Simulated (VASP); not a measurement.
Wanted: the native input for a VASP 6.6.1 run.

* Task: single point
* Functional: PBE
* Potentials or basis: VASP PAW PBE potentials, release 64 (Si)
* Cutoff: 500 eV
* k mesh: 8 × 8 × 8
* Occupations: gaussian, width 0.02 eV
* Spin: no spin polarisation
* Dipole correction: no
* Further INCAR settings: ALGO = Normal; EDIFF = 1e-06; NBANDS = 11

The structure of Si lies in POSCAR:

```
Si
1.0
    0.0000000000      2.7350468258      2.7350468258
    2.7350468258      0.0000000000      2.7350468258
    2.7350468258      2.7350468258      0.0000000000
Si
2
Direct
    0.0000000000      0.0000000000      0.0000000000
    0.2500000000      0.2500000000      0.2500000000
```

The input as run:

INCAR

```
PREC = Accurate ; ENCUT = 500
EDIFF = 1E-6 ; ISMEAR = 0
SIGMA = 0.02 ; LREAL = F
LASPH = T ; NELM = 120
ALGO = Normal ; ISIF = 2
LWAVE = F ; LCHARG = F
GGA = PE ; NBANDS = 11
GGA_COMPAT = F
```

KPOINTS

```
Automatic mesh
0
Gamma
  8 8 8
```

Potentials or basis: VASP PAW PBE potentials, release 64 (Si).

Command:

```console
$ cat potpaw_PBE.64/Si/POTCAR > POTCAR
$ mpirun -np 1 vasp_std > vasp.out
```

Results of the run:

```
Pressure               : -0.1 GPa
Band gap on the k mesh : 0.65 eV (least direct gap 2.56 eV)
```

Wall time 14 s on 1 thread of Intel Xeon 8481C (shared host), peak memory 0.15 GiB.
